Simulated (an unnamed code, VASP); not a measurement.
## V in VASP and in the unnamed code

```
V
1.0
     0.00000    1.79029    1.79029
     1.79029    0.00000    1.79029
     1.79029    1.79029    0.00000
V
1
Direct
  0.00000 0.00000 0.00000
```

Alike in both runs: task relaxation of cell and atoms; functional PBE; k mesh 19 × 19 × 19; occupations fermi-dirac, width 0.05 eV; collinear spin.

```csv
,VASP,unnamed code
version,VASP 6.6.1,unnamed code
potentials or method,"VASP PAW PBE potentials, release 64 (V_sv)","PAW with the unnamed code's default frozen-core files, scalar-relativistic"
plane-wave cutoff (eV),600,420
valence electrons in the cell,13,13
```

VASP gave:

| Item | Value |
| --- | --- |
| net moment per atom (μB) | 0.00 |
| relaxed volume (Å³/atom) | 13.92 |
| relaxed cell length with the largest relative difference (Å) | 2.700 |

Q: Estimate the unnamed code's values.

A: net moment per atom (μB): 0.00; relaxed volume (Å³/atom): 13.90; relaxed cell length with the largest relative difference (Å): 2.699.

The unnamed code's warnings: seeded moment not kept.

Noted on VASP's run: the volume moved by over 15 %.

Cost of the runs:

|  | VASP | unnamed code |
| --- | --- | --- |
| wall time | not given | 18 s |
| run on | 1 core | 1 thread |
| processor | Intel Xeon 6975P-C (Granite Rapids) | Intel Xeon 6975P-C (Granite Rapids) |
| launch command | `mpirun -np 1 vasp_std > vasp.out` | `dft run input.yaml --threads 1 --pin off --max-ram 3072MiB --backend cpu --events-out ev --progress --plain --runs-dir out` |

Each time is that of a single run on a host shared with other jobs, which can slow it. The unnamed code's time covers its whole relaxation, of 8 steps. The unnamed code was a development build.
